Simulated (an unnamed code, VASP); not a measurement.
# BaTe: VASP beside the unnamed code

```
Ba Te
1.0
     0.00000    3.43282    3.43282
     3.43282    0.00000    3.43282
     3.43282    3.43282    0.00000
Ba Te
1 1
Direct
  0.50000 0.50000 0.50000
  0.00000 0.00000 0.00000
```

Alike in both runs: task single point; functional PBEsol; k mesh 8 × 8 × 8; occupations gaussian, width 0.05 eV; no spin polarisation.

|  | VASP | unnamed code |
| --- | --- | --- |
| version | VASP 6.6.1 | unnamed code |
| potentials or method | VASP PAW PBE potentials, release 64 (Ba_sv, Te) | scalar-relativistic, plane waves, PAW |
| plane-wave cutoff (eV) | 520 | 420 |
| valence electrons in the cell | 16 | 26 |

|  | VASP | unnamed code | unnamed code less VASP |
| --- | --- | --- | --- |
| gap on the k mesh at the Fermi level (eV) | 1.29 | 1.39 | +0.097 |
| least direct gap on the mesh (eV) | 1.68 | 1.74 | +0.061 |
| pressure (GPa) | 1.6 | 1.1 | -0.43 |

VASP's potentials were made for PBE, not for PBEsol. With one functional, cell and mesh, what is left measures potentials, basis and numerics. VASP's potentials hold 16 valence electrons a cell and the unnamed code's 26, so a difference there can come from the potentials and not from the codes.

Spin-orbit coupling is off throughout.
